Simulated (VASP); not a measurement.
# TaN (Fm-3m) in VASP: notebook

The runs below take TaN through relaxation of cell and atoms, single point, with PBE.

All numbers are computed with VASP 6.6.1; they aren't measurements. Logs are shortened: lines on timing, memory, paths and dates and some standing lists are left out, and cuts for length are marked.

## (1) The cell of the first run

It takes space group Fm-3m (No. 225, cubic). The conventional cell has a = 4.358 Å, b = 4.358 Å, c = 4.358 Å, α = 90.00°, β = 90.00°, γ = 90.00°. Within 2.9 Å of Ta (site symmetry m-3m) lie 6 N at 2.18 Å. Within 2.9 Å of N (site symmetry m-3m) lie 6 Ta at 2.18 Å.

## (2) Relaxation of cell and atoms, PBE

Input file INCAR:

```
SYSTEM = TaN
ALGO = Normal ; EDIFF = 1E-7
EDIFFG = -0.05 ; ENCUT = 600
GGA = PE ; GGA_COMPAT = .False.
IBRION = 2 ; ISIF = 3
ISMEAR = 0 ; LASPH = .True.
LCHARG = .False. ; LREAL = .False.
LWAVE = .False. ; NELM = 120
NELMIN = 4 ; NSW = 100
PREC = Accurate ; SIGMA = 0.1
```

Input file KPOINTS:

```
k-points
0
Gamma
  8 8 8
  0 0 0
```

Input file POSCAR:

```
TaN
1.0
    0.0000000000      2.1790000000      2.1790000000
    2.1790000000      0.0000000000      2.1790000000
    2.1790000000      2.1790000000      0.0000000000
Ta N
1 1
Direct
    0.5000000000      0.5000000000      0.5000000000
    0.0000000000      0.0000000000      0.0000000000
```

Potentials or basis: VASP PAW PBE potentials, release 64 (Ta_pv, N).

Command:

```
$ cat potpaw_PBE.64/Ta_pv/POTCAR potpaw_PBE.64/N/POTCAR > POTCAR
$ mpirun -np 1 vasp_std > vasp.out
```

OUTCAR:

```text
SYSTEM = TaN
   EDIFF = 1E-7
   EDIFFG = -0.05
   ENCUT = 600
   GGA = PE
   IBRION = 2
   ISIF = 3
   ISMEAR = 0
   LASPH = .True.
   LREAL = .False.
   NELM = 120
   NELMIN = 4
   NSW = 100
   PREC = Accurate

 ion  position               nearest neighbor table
   1  0.500  0.500  0.500-   2 2.18   2 2.18   2 2.18   2 2.18   2 2.18   2 2.18
   2  0.000  0.000  0.000-   1 2.18   1 2.18   1 2.18   1 2.18   1 2.18   1 2.18

  LATTYP: Found a face centered cubic cell.
 ALAT       =     4.3580000000

  Lattice vectors:

 A1 = (   0.0000000000,   2.1790000000,   2.1790000000)
 A2 = (   2.1790000000,   0.0000000000,   2.1790000000)
 A3 = (   2.1790000000,   2.1790000000,   0.0000000000)

Analysis of symmetry for initial positions (statically):
=====================================================================
 Subroutine PRICEL returns:
 Original cell was already a primitive cell.

 Routine SETGRP: Setting up the symmetry group for a
 face centered cubic supercell.

 Subroutine GETGRP returns: Found 48 space group operations
 (whereof 48 operations were pure point group operations)
 out of a pool of 48 trial point group operations.

The static configuration has the point symmetry O_h .

Analysis of symmetry for dynamics (positions and initial velocities):
=====================================================================
 Subroutine PRICEL returns:
 Original cell was already a primitive cell.

 Routine SETGRP: Setting up the symmetry group for a
 face centered cubic supercell.

 Subroutine GETGRP returns: Found 48 space group operations
 (whereof 48 operations were pure point group operations)
 out of a pool of 48 trial point group operations.

The dynamic configuration has the point symmetry O_h .

 Subroutine INISYM returns: Found 48 space group operations
 (whereof 48 operations are pure point group operations),
 and found     1 'primitive' translations

----------------------------------------------------------------------------------------

                                     Primitive cell

  volume of cell :      20.6920

  direct lattice vectors                    reciprocal lattice vectors
     0.000000000  2.179000000  2.179000000    -0.229463056  0.229463056  0.229463056
     2.179000000  0.000000000  2.179000000     0.229463056 -0.229463056  0.229463056
     2.179000000  2.179000000  0.000000000     0.229463056  0.229463056 -0.229463056

  length of vectors
[... 97 lines left out ...]
   ISMEAR =     0;   SIGMA  =   0.10  broadening in eV -4-tet -1-fermi 0-gaus
   EFERMI_NEDOS =   21; number of points for ismear=-14 and -15
   IALGO  =     38    algorithm
   IMIX   =      4    mixing-type and parameters
     AMIX     =   0.40;   BMIX     =  1.00
     AMIX_MAG =   1.60;   BMIX_MAG =  1.00
  volume/ion in A,a.u.               =      10.35        69.82
  Fermi-wavevector in a.u.,A,eV,Ry     =   1.502615  2.839530 30.719922  2.257851
  Thomas-Fermi vector in A             =   2.613832
   LORBIT       =      0    0 simple, 1 ext, 2 COOP (PROOUT), +10 PAW based schemes
   GGA     = PE    functional components
   LHFCALC =     F    Hartree Fock is set to
   AEXX    =    0.0000 exact exchange contribution
   IVDW    =     0    specifies the selected vdW correction
   LEPSILON=     F    determine dielectric tensor
   LRPA    =     F    only Hartree local field effects (RPA)
 conjugate gradient relaxation of ions
 non-spin polarized calculation
 Gauss-broadening in eV      SIGMA  =   0.10
  energy-cutoff  :      600.00
  volume of cell :       20.69
 maximum number of plane-waves:       701
 NGX is ok and might be reduce to    28

--------------------------------------- Ionic step        1  -------------------------------------------

 number of electron      16.0000001 magnetization

 Free energy of the ion-electron system (eV)
  ---------------------------------------------------
  ext. energy  EPLUGINS =         0.00000000
  ---------------------------------------------------
  free energy    TOTEN  =       -21.76203783 eV

  energy without entropy =      -21.75896075  energy(sigma->0) =      -21.76049929

------------------------ aborting loop because EDIFF is reached ----------------------------------------

  FORCE on cell =-STRESS in cart. coord.  units (eV):
  Direction    XX          YY          ZZ          XY          YZ          ZX
  --------------------------------------------------------------------------------------
  -------------------------------------------------------------------------------------
  Total        2.0188513      2.0188513      2.0188513      0.0000000     -0.0000000      0.0000000
  in kB      156.3195289    156.3195289    156.3195289      0.0000000     -0.0000000      0.0000000
  external PRESSURE =     156.3195289 kB  Pullay stress =       0.0000000 kB
[... 59 lines left out ...]
--------------------------------------- Ionic step        3  -------------------------------------------

 number of electron      15.9999999 magnetization

 Free energy of the ion-electron system (eV)
  ---------------------------------------------------
  ext. energy  EPLUGINS =         0.00000000
  ---------------------------------------------------
  free energy    TOTEN  =       -21.80462811 eV

  energy without entropy =      -21.80121238  energy(sigma->0) =      -21.80292024

 E-fermi :   9.4068     XC(G=0): -13.3401

 val. band max:        9.3380127795   @ k =  -0.2500   0.3750   0.1250
 cond. band min:       9.4154080962   @ k =   0.0000   0.0000   0.0000
 fundamental gap:      0.0773953167
 Fermi energy:         9.4068148920

 k-point     1 :       0.0000    0.0000    0.0000
  band No.  band energies     occupation
      1     -26.4513      2.00000
      2     -26.4513      2.00000
      3     -26.4513      2.00000
      4      -9.3679      2.00000
      5       5.5773      2.00000
      6       5.5773      2.00000
      7       5.5773      2.00000
      8       7.2949      2.00000
      9       7.2949      2.00000
     10       7.2949      2.00000
     11       9.4154      0.90327
     12       9.4154      0.90326
[... 331 lines left out ...]
 k-point    24 :      -0.3750    0.2500    0.1250
  band No.  band energies     occupation
      1     -27.1249      2.00000
      2     -26.7315      2.00000
      3     -26.5979      2.00000
      4      -6.9968      2.00000
      5       0.3087      2.00000
      6       2.3436      2.00000
      7       2.4337      2.00000
      8       9.5574      0.03320
      9       9.9978      0.00000
     10      11.8978      0.00000
     11      14.3512      0.00000
     12      15.5432      0.00000

 [... further k-points ...]
[... 5 lines left out ...]
  --------------------------------------------------------------------------------------
  -------------------------------------------------------------------------------------
  Total       -0.0671728     -0.0671728     -0.0671728     -0.0000000     -0.0000000     -0.0000000
  in kB       -4.9744336     -4.9744336     -4.9744336     -0.0000000     -0.0000000     -0.0000000
  external PRESSURE =      -4.9744336 kB  Pullay stress =       0.0000000 kB
[... 17 lines left out ...]
  FREE ENERGIE OF THE ION-ELECTRON SYSTEM (eV)
  ---------------------------------------------------
  free  energy   TOTEN  =       -21.8046281080 eV

  energy  without entropy=      -21.8012123810  energy(sigma->0) =      -21.80292024

 reached required accuracy - stopping structural energy minimisation
```

Wall time 36 s (1 thread of Intel Xeon 8481C, shared host); peak memory 0.17 GiB.

Results:

| Quantity | Value |
| --- | --- |
| Free energy | -21.8046 eV |
| Relaxed volume | 10.82 Å³/atom |
| Relaxed cell | a = 3.128 Å, b = 3.128 Å, c = 3.128 Å, α = 60.00°, β = 60.00°, γ = 60.00° |
| Space group after relaxing (to 0.1 Å) | Fm-3m (No. 225) |
| Energy gained by relaxing | 21.3 meV/atom |
| Ionic steps | 3 |
| Pressure after relaxing | -0.5 GPa |
| Band gap on the k mesh | zero (bands 8 and 9 overlap by 3.91 eV) |

The path:
```
step  energy change (eV)  largest force (eV/Å)  pressure (GPa)  volume (Å³)
   1              0.0000                0.0000           15.63        20.69
   2              0.1606                0.0000          -26.25        23.86
   3             -0.0426                0.0000           -0.50        21.64
```

Final structure:
```
CELL_PARAMETERS angstrom
0.00000 2.21162 2.21162
2.21162 0.00000 2.21162
2.21162 2.21162 0.00000
ATOMIC_POSITIONS crystal
Ta 0.50000 0.50000 0.50000
N 0.00000 0.00000 0.00000
```

Caveat: the highest band is partly filled, so the run has too few bands; spin-orbit coupling is left out, which moves the levels of the heavy elements. Zero-point motion and thermal expansion aren't in these numbers.

## (3) Single point, PBE

This run uses another cell than the first one, of 10.78 Å³/atom.

Input file INCAR:

```
SYSTEM = TaN
ALGO = Normal
EDIFF = 1E-6
ENCUT = 600
GGA = PE
GGA_COMPAT = .False.
ISIF = 2
ISMEAR = 0
LASPH = .True.
LCHARG = .False.
LREAL = .False.
LWAVE = .False.
NBANDS = 15
NELM = 120
PREC = Accurate
SIGMA = 0.1
```

KPOINTS is that of step 2.

Input file POSCAR:

```
TaN
1.0
    0.0000000000      2.2088091551      2.2088091551
    2.2088091551      0.0000000000      2.2088091551
    2.2088091551      2.2088091551      0.0000000000
Ta N
1 1
Direct
    0.5000000000      0.5000000000      0.5000000000
    0.0000000000      0.0000000000      0.0000000000
```

Potentials or basis: VASP PAW PBE potentials, release 64 (Ta_pv, N).

Command:

```
$ cat potpaw_PBE.64/Ta_pv/POTCAR potpaw_PBE.64/N/POTCAR > POTCAR
$ mpirun -np 1 vasp_std > vasp.out
```

Run time: 7.4 s. Hardware: 1 thread of Intel Xeon 8481C, shared host; peak memory 0.16 GiB.

Results (log left out):

```
Free energy            : -21.8059 eV
Pressure               : 0.7 GPa
Band gap on the k mesh : zero (bands 8 and 9 overlap by 3.93 eV)
```

Levels at points of the mesh, in eV from the Fermi level:
```
           k point  band 5  band 6  band 7  band 8  band 9  band 10  band 11  band 12
(0.00, 0.00, 0.00)   -3.84   -3.84   -3.84   -2.12   -2.12    -2.12     0.01     0.01
(0.50, 0.00, 0.00)  -10.32   -7.53   -7.53    1.81    1.81     1.90     3.72     7.34
(0.50, 0.50, 0.00)   -6.67   -5.43   -4.66   -4.66    2.02     3.42     3.42     4.34
```

Caveat: spin-orbit coupling is left out, which moves the levels of the heavy elements.

The gap in the log of VASP goes by the Fermi energy; the results here count the filled bands.